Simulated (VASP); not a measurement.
# Fe (Fm-3m) in VASP: notebook

Runs on Fe. Level: r2SCAN. Tasks: single point.

All numbers are computed with VASP 6.6.1; they aren't measurements. Logs are shortened: lines on timing, memory, paths and dates and some standing lists are left out, and cuts for length are marked.

### 1 The cell of the first run

The structure is cubic, space group Fm-3m (No. 225). Conventional cell: a = 3.501 Å, b = 3.501 Å, c = 3.501 Å, α = 90.00°, β = 90.00°, γ = 90.00°. Within 3.3 Å of Fe (site symmetry m-3m) lie 12 Fe at 2.48 Å.

### 2 Single point, r2SCAN (volume scaled by 1.08)

Contents of POSCAR:

```
Fe
1.0
    0.0000000000      1.7506080061      1.7506080061
    1.7506080061      0.0000000000      1.7506080061
    1.7506080061      1.7506080061      0.0000000000
Fe
1
Direct
    0.0000000000      0.0000000000      0.0000000000
```

Contents of INCAR.step1:

```
SYSTEM = Fe
PREC = Accurate
ENCUT = 520
ISMEAR = -1
SIGMA = 0.1
LREAL = .FALSE.
LASPH = .TRUE.
NELM = 60
NBANDS = 10
GGA = PE
ALGO = Normal
EDIFF = 1E-4
LWAVE = .TRUE.
LCHARG = .FALSE.
```

Contents of INCAR.step2:

```
SYSTEM = Fe
PREC = Accurate
ENCUT = 520
EDIFF = 1E-7
ISMEAR = -1
SIGMA = 0.1
LREAL = .FALSE.
LASPH = .TRUE.
NELM = 60
ALGO = Normal
ISIF = 2
LWAVE = .FALSE.
LCHARG = .FALSE.
METAGGA = R2SCAN
LMIXTAU = .TRUE.
NBANDS = 10
ISTART = 1
```

Contents of KPOINTS:

```
Automatic mesh
0
G
  18 18 18
  0 0 0
```

Potentials or basis: VASP PAW PBE potentials, release 64 (Fe).

On the command line:

```
$ cat potpaw_PBE.64/Fe/POTCAR > POTCAR
$ cp INCAR.step1 INCAR
$ mpirun -np 1 vasp_std > vasp.out
$ cp INCAR.step2 INCAR
$ mpirun -np 1 vasp_std > vasp.out
```

OUTCAR:

```text
SYSTEM = Fe
   PREC = Accurate
   ENCUT = 520
   EDIFF = 1E-7
   ISMEAR = -1
   LREAL = .FALSE.
   LASPH = .TRUE.
   NELM = 60
   ISIF = 2
   METAGGA = R2SCAN
   ISTART = 1

 ion  position               nearest neighbor table
   1  0.000  0.000  0.000-

  LATTYP: Found a face centered cubic cell.
 ALAT       =     3.5012160122

  Lattice vectors:

 A1 = (   0.0000000000,   1.7506080061,   1.7506080061)
 A2 = (   1.7506080061,   0.0000000000,   1.7506080061)
 A3 = (   1.7506080061,   1.7506080061,   0.0000000000)

Analysis of symmetry for initial positions (statically):
=====================================================================
 Subroutine PRICEL returns:
 Original cell was already a primitive cell.

 Routine SETGRP: Setting up the symmetry group for a
 face centered cubic supercell.

 Subroutine GETGRP returns: Found 48 space group operations
 (whereof 48 operations were pure point group operations)
 out of a pool of 48 trial point group operations.

The static configuration has the point symmetry O_h .

Analysis of symmetry for dynamics (positions and initial velocities):
=====================================================================
 Subroutine PRICEL returns:
 Original cell was already a primitive cell.

 Routine SETGRP: Setting up the symmetry group for a
 face centered cubic supercell.

 Subroutine GETGRP returns: Found 48 space group operations
 (whereof 48 operations were pure point group operations)
 out of a pool of 48 trial point group operations.

The dynamic configuration has the point symmetry O_h .

 Subroutine INISYM returns: Found 48 space group operations
 (whereof 48 operations are pure point group operations),
 and found     1 'primitive' translations

----------------------------------------------------------------------------------------

                                     Primitive cell

  volume of cell :      10.7299

  direct lattice vectors                    reciprocal lattice vectors
     0.000000000  1.750608006  1.750608006    -0.285615054  0.285615054  0.285615054
     1.750608006  0.000000000  1.750608006     0.285615054 -0.285615054  0.285615054
     1.750608006  1.750608006  0.000000000     0.285615054  0.285615054 -0.285615054

  length of vectors
     2.475733585  2.475733585  2.475733585     0.494699785  0.494699785  0.494699785

  position of ions in fractional coordinates (direct lattice)
     0.000000000  0.000000000  0.000000000

  ion indices of the primitive-cell ions
   primitive index   ion index
                 1           1

----------------------------------------------------------------------------------------

 KPOINTS: Automatic mesh

Automatic generation of k-mesh.
 Grid dimensions read from file:
 generate k-points for:   18   18   18

 Generating k-lattice:

  Cartesian coordinates                     Fractional coordinates (reciprocal lattice)
    -0.015867503  0.015867503  0.015867503     0.055555556  0.000000000  0.000000000
     0.015867503 -0.015867503  0.015867503     0.000000000  0.055555556  0.000000000
     0.015867503  0.015867503 -0.015867503     0.000000000  0.000000000  0.055555556

  Length of vectors
     0.027483321  0.027483321  0.027483321

  Shift w.r.t. Gamma in fractional coordinates (k-lattice)
     0.000000000  0.000000000  0.000000000

 Subroutine IBZKPT returns following result:
 ===========================================

 Found    195 irreducible k-points:

 Following reciprocal coordinates:
            Coordinates               Weight
  0.000000  0.000000  0.000000      1.000000
  0.055556  0.000000  0.000000      8.000000
  0.111111  0.000000  0.000000      8.000000
  0.166667  0.000000  0.000000      8.000000
  0.222222  0.000000  0.000000      8.000000
  0.277778  0.000000  0.000000      8.000000
[... 16 lines left out ...]
 -0.277778  0.055556  0.000000     24.000000
 -0.222222  0.055556  0.000000     24.000000
 [... further k-points ...]
   k-points           NKPTS =    195   k-points in BZ     NKDIM =    195   number of bands    NBANDS=     10
   number of dos      NEDOS =    301   number of ions     NIONS =      1
   total plane-waves  NPLWV =   5832
   dimension x,y,z NGX =    18 NGY =   18 NGZ =   18
   dimension x,y,z NGXF=    36 NGYF=   36 NGZF=   36
   ions per type =               1
   NGX,Y,Z   is equivalent  to a cutoff of  12.09, 12.09, 12.09 a.u.
   NGXF,Y,Z  is equivalent  to a cutoff of  24.17, 24.17, 24.17 a.u.
 SYSTEM =  Fe
   PREC   = accura    normal or accurate (medium, high low for compatibility)
   ISTART =      1    job   : 0-new  1-cont  2-samecut
   ICHARG =      0    charge: 1-file 2-atom 10-const
   ISPIN  =      1    spin polarized calculation?
   LNONCOLLINEAR =      F non collinear calculations
   LSORBIT =      F    spin-orbit coupling
   LASPH  =      T    aspherical Exc in radial PAW
   ENCUT  =  520.0 eV  38.22 Ry    6.18 a.u.   4.60  4.60  4.60*2*pi/ulx,y,z
   NELM   =     60;   NELMIN=  2; NELMDL=  0     # of ELM steps
   EDIFF  = 0.1E-06   stopping-criterion for ELM
   LREAL  =      F    real-space projection
   EDIFFG = 0.1E-05   stopping-criterion for IOM
   NSW    =      0    number of steps for IOM
   IBRION =     -1    ionic relax: 0-MD 1-quasi-New 2-CG
   NFREE  =      0    steps in history (QN), initial steepest desc. (CG)
   ISIF   =      2    stress and relaxation
   ISYM   =      2    0-nonsym 1-usesym 2-fastsym
   POTIM  = 0.5000    time-step for ionic-motion
   TEBEG  =    0.0;   TEEND  =   0.0 temperature during run
   PSTRESS=    0.0 pullay stress
   NELECT =       8.0000    total number of electrons
   NUPDOWN=      -1.0000    fix difference up-down
   EMIN   =  10.00;   EMAX   =-10.00  energy-range for DOS
   EFERMI =   0.00;   METHOD = LEGACY
   ISMEAR =    -1;   SIGMA  =   0.10  broadening in eV -4-tet -1-fermi 0-gaus
   EFERMI_NEDOS =   21; number of points for ismear=-14 and -15
   IALGO  =     38    algorithm
   IMIX   =      4    mixing-type and parameters
     AMIX     =   0.40;   BMIX     =  1.00
     AMIX_MAG =   1.60;   BMIX_MAG =  1.00
  volume/ion in A,a.u.               =      10.73        72.41
  Fermi-wavevector in a.u.,A,eV,Ry     =   1.484474  2.805249 29.982655  2.203663
  Thomas-Fermi vector in A             =   2.598006
   LORBIT       =      0    0 simple, 1 ext, 2 COOP (PROOUT), +10 PAW based schemes
   METAGGA = R2SCAN    functional components
   LHFCALC =     F    Hartree Fock is set to
   AEXX    =    0.0000 exact exchange contribution
   IVDW    =     0    specifies the selected vdW correction
   LEPSILON=     F    determine dielectric tensor
   LRPA    =     F    only Hartree local field effects (RPA)
 non-spin polarized calculation
  energy-cutoff  :      520.00
  volume of cell :       10.73
 maximum number of plane-waves:       302
   NGX =  9   NGY =  9   NGZ =  9

 number of electron       7.9999998 magnetization

 Free energy of the ion-electron system (eV)
  ---------------------------------------------------
  ext. energy  EPLUGINS =         0.00000000
  ---------------------------------------------------
  free energy    TOTEN  =       -13.58221079 eV

  energy without entropy =      -13.52292792  energy(sigma->0) =      -13.55256935

 E-fermi :   6.1245     XC(G=0): -14.6927

 val. band max:        6.1216311820   @ k =  -0.4444   0.4444   0.0556
 cond. band min:       6.1284129573   @ k =   0.3333   0.2778   0.0000
 fundamental gap:      0.0067817754
 Fermi energy:         6.1244653358

 k-point     1 :       0.0000    0.0000    0.0000
  band No.  band energies     occupation
      1      -2.9103      2.00000
      2       4.5806      2.00000
      3       4.5806      2.00000
      4       4.5806      2.00000
      5       6.0448      1.37841
      6       6.0448      1.37841
      7      30.0851      0.00000
      8      35.6956      0.00000
      9      35.6957      0.00000
     10      35.6957      0.00000

 k-point     2 :       0.0556    0.0000    0.0000
  band No.  band energies     occupation
      1      -2.7778      2.00000
      2       4.5318      2.00000
      3       4.6180      2.00000
      4       4.6180      2.00000
      5       6.0271      1.45176
      6       6.0271      1.45175
      7      29.8950      0.00000
      8      34.0083      0.00000
      9      35.4631      0.00000
     10      35.4632      0.00000

 k-point     3 :       0.1111    0.0000    0.0000
  band No.  band energies     occupation
      1      -2.3880      2.00000
      2       4.3991      2.00000
      3       4.7147      2.00000
      4       4.7147      2.00000
      5       5.9896      1.58784
      6       5.9896      1.58783
      7      28.8528      0.00000
      8      32.1184      0.00000
      9      34.9902      0.00000
     10      34.9902      0.00000

 k-point     4 :       0.1667    0.0000    0.0000
  band No.  band energies     occupation
      1      -1.7664      2.00000
      2       4.2230      2.00000
      3       4.8196      2.00000
      4       4.8196      2.00000
      5       5.9835      1.60747
      6       5.9835      1.60743
      7      26.5793      0.00000
      8      31.3014      0.00000
      9      34.5193      0.00000
     10      34.5194      0.00000
[... 222 lines left out ...]
 k-point    22 :      -0.3333    0.0556    0.0000
  band No.  band energies     occupation
      1       0.9436      2.00000
      2       4.3798      2.00000
      3       4.6071      2.00000
      4       4.6970      2.00000
      5       6.5130      0.04024
      6       6.9958      0.00033
      7      18.0924      0.00000
      8      28.6830      0.00000
      9      32.2699      0.00000
     10      35.2564      0.00000

 k-point    23 :      -0.2778    0.0556    0.0000
  band No.  band energies     occupation
      1       0.2780      2.00000
      2       4.0236      2.00000
      3       4.7296      2.00000
      4       4.8162      2.00000
      5       6.1999      0.63986
      6       6.6719      0.00835
      7      20.4973      0.00000
      8      29.0678      0.00000
      9      32.7149      0.00000
     10      35.7363      0.00000

 k-point    24 :      -0.2222    0.0556    0.0000
  band No.  band energies     occupation
      1      -0.5744      2.00000
      2       3.9809      2.00000
      3       4.8303      2.00000
      4       4.9074      1.99999
      5       5.9371      1.73375
      6       6.3840      0.13882
      7      23.1003      0.00000
      8      29.5158      0.00000
      9      33.2827      0.00000
     10      35.8462      0.00000

 [... further k-points ...]
[... 5 lines left out ...]
  --------------------------------------------------------------------------------------
  -------------------------------------------------------------------------------------
  Total       -1.3176221     -1.3176221     -1.3176221      0.0000000      0.0000000      0.0000000
  in kB     -196.7454668   -196.7454668   -196.7454668      0.0000000      0.0000000      0.0000000
  external PRESSURE =    -196.7454668 kB  Pullay stress =       0.0000000 kB

 VOLUME and BASIS-vectors are now :
 -----------------------------------------------------------------------------
  energy-cutoff  :      520.00
  volume of cell :       10.73
      direct lattice vectors                 reciprocal lattice vectors
     0.000000000  1.750608006  1.750608006    -0.285615054  0.285615054  0.285615054
     1.750608006  0.000000000  1.750608006     0.285615054 -0.285615054  0.285615054
     1.750608006  1.750608006  0.000000000     0.285615054  0.285615054 -0.285615054

 POSITION                                       TOTAL-FORCE (eV/Angst)
 -----------------------------------------------------------------------------------
      0.00000      0.00000      0.00000         0.000000     -0.000000      0.000000
 -----------------------------------------------------------------------------------
    total drift:                                0.000000     -0.000000     -0.000000

  FREE ENERGIE OF THE ION-ELECTRON SYSTEM (eV)
  ---------------------------------------------------
  free  energy   TOTEN  =       -13.5822107903 eV

  energy  without entropy=      -13.5229279164  energy(sigma->0) =      -13.55256935
```

It took 44 s on 1 thread of Intel Xeon Platinum 8488C (Sapphire Rapids), shared host; peak memory 0.13 GiB.

What came out:

* Free energy: -13.5822 eV
* Pressure: -19.7 GPa
* Band gap on the k mesh: zero (band 4 reaches 7.36 eV, above the bottom of band 5 at 5.45 eV)

Levels at points of the mesh, in eV from the Fermi level:
```
           k point  band 2  band 3  band 4  band 5  band 6  band 7
(0.00, 0.00, 0.00)   -1.54   -1.54   -1.54   -0.08   -0.08   23.96
(0.50, 0.00, 0.00)   -1.65   -1.65    0.08    0.96    0.96    8.20
(0.50, 0.50, 0.00)   -4.07    0.91    1.23    1.23    3.18   11.60
```

Caveat: the PAW data sets were made with another functional, which shifts forces and pressure a little; the run has no spin polarisation. Spin polarisation is off, so any magnetic state and its effect on volume and gap are missing.

### 3 Single point, r2SCAN (volume scaled by 1.12)

Contents of POSCAR:

```
Fe
1.0
    0.0000000000      1.7719589884      1.7719589884
    1.7719589884      0.0000000000      1.7719589884
    1.7719589884      1.7719589884      0.0000000000
Fe
1
Direct
    0.0000000000      0.0000000000      0.0000000000
```

INCAR.step1 is that of step 2.

Edit INCAR.step2 of step 2 so:

```diff
@@ -12,5 +12,7 @@
 LWAVE = .FALSE.
-LCHARG = .FALSE.
+LCHARG = .TRUE.
 METAGGA = R2SCAN
 LMIXTAU = .TRUE.
+LELF = .TRUE.
+LVHAR = .TRUE.
 NBANDS = 10
```

KPOINTS is that of step 2.

Potentials or basis: VASP PAW PBE potentials, release 64 (Fe).

On the command line:

```
$ cat potpaw_PBE.64/Fe/POTCAR > POTCAR
$ cp INCAR.step1 INCAR
$ mpirun -np 1 vasp_std > vasp.out
$ cp INCAR.step2 INCAR
$ mpirun -np 1 vasp_std > vasp.out
```

It took 52 s on 1 thread of Intel Xeon Platinum 8488C (Sapphire Rapids), shared host; peak memory 0.14 GiB.

It converged, with:

```
Free energy            : -13.5242 eV
Pressure               : -26.8 GPa
Band gap on the k mesh : zero (band 4 reaches 6.91 eV, above the bottom of band 5 at 5.10 eV)
```

Levels at points of the mesh, in eV from the Fermi level:
| k point | band 1 | band 2 | band 3 | band 4 | band 5 | band 6 | band 7 | band 8 |
| --- | --- | --- | --- | --- | --- | --- | --- | --- |
| (0.00, 0.00, 0.00) | -8.82 | -1.46 | -1.46 | -1.46 | -0.08 | -0.08 | 23.64 | 28.99 |
| (0.50, 0.00, 0.00) | -4.57 | -1.56 | -1.56 | 0.09 | 0.91 | 0.91 | 7.86 | 22.22 |
| (0.50, 0.50, 0.00) | -4.59 | -3.86 | 0.86 | 1.17 | 1.17 | 3.09 | 11.21 | 16.15 |

Caveat: the PAW data sets were made with another functional, which shifts forces and pressure a little; the run has no spin polarisation. Spin polarisation is off, so any magnetic state and its effect on volume and gap are missing.
